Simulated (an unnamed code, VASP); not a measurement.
Sb in VASP and in the unnamed code

INCAR

```
SYSTEM = Sb
PREC = Accurate ; ENCUT = 520
EDIFF = 1E-7 ; ISMEAR = -1
SIGMA = 0.1 ; LREAL = .False.
LASPH = .True. ; NELM = 100
ALGO = Normal ; ISIF = 2
LWAVE = .False. ; LCHARG = .True.
GGA = CA ; LELF = .True.
LVHAR = .True. ; NBANDS = 12
```

The input KPOINTS:

```
Automatic mesh
0
Gamma
  13 13 13
  0 0 0
```

File POSCAR:

```
Sb
1.0
    2.1456002536      1.2387628840      3.6587425366
   -2.1456002536      1.2387628840      3.6587425366
    0.0000000000     -2.4775257680      3.6587425366
Sb
2
Direct
    0.2359371474      0.2359371474      0.2359371474
    0.7640628526      0.7640628526      0.7640628526
```

Input for the unnamed code:

```yaml
crystal:
  lattice:
    - [2.1456002536, 1.238762884, 3.6587425366]
    - [-2.1456002536, 1.238762884, 3.6587425366]
    - [0.0, -2.477525768, 3.6587425366]
  atoms:
    - { symbol: Sb, position: [0.2359371474, 0.2359371474, 0.2359371474] }
    - { symbol: Sb, position: [0.7640628526, 0.7640628526, 0.7640628526] }
hamiltonian:
  xc: lda
  pseudopotentials:
    kind: paw
    paw:
      Sb: "pseudopotentials/Sb.paw"
basis:
  ecutwfc: 420
  fft_grid_basis: typed
kpoints:
  mp_grid: { grid: [13, 13, 13], shift: [0, 0, 0] }
magnetization:
  spin_polarized: false
scf:
  occupations: { method: fermi_dirac, width: 0.1 }
  lower_state_search: "off"
output:
  stress: true
```

Alike in both runs: task single point; functional LDA; k mesh 13 × 13 × 13; occupations fermi-dirac, width 0.1 eV; no spin polarisation.

|  | VASP | unnamed code |
| --- | --- | --- |
| version | VASP 6.6.1 | unnamed code |
| potentials or method | VASP PAW LDA potentials, release 64 (Sb), cutoff 520 eV | plane waves (420 eV) with PAW, scalar-relativistic |
| valence electrons in the cell | 10 | 30 |

The unnamed code gave:

| Quantity | Value |
| --- | --- |
| pressure (GPa) | 0.0 |
| traceless stress, the component that is largest in VASP (GPa) | -0.02 |

Q: Which values does VASP return?

A: Pressure (GPa): 0.3; traceless stress, the component that is largest in VASP (GPa): -0.08.

LDA's correlation is that of Perdew and Zunger in VASP and of Perdew and Wang (1992) in the unnamed code. VASP's potentials hold 10 valence electrons a cell and the unnamed code's 30, so a difference there can come from the potentials and not from the codes.

Spin-orbit coupling is off throughout.

Cost of the runs:

- unnamed code: 9.5 s of wall time on 2 threads of an Intel Xeon Platinum 8259CL (Skylake/Cascade Lake), started by `dft run input.yaml --threads 2 --pin off --max-ram 5120MiB --backend cpu --events-out ev --progress --plain --runs-dir out`.

Each time is that of a single run on a host shared with other jobs, which can slow it. A run may also have computed things that aren't shown. The unnamed code was a development build.
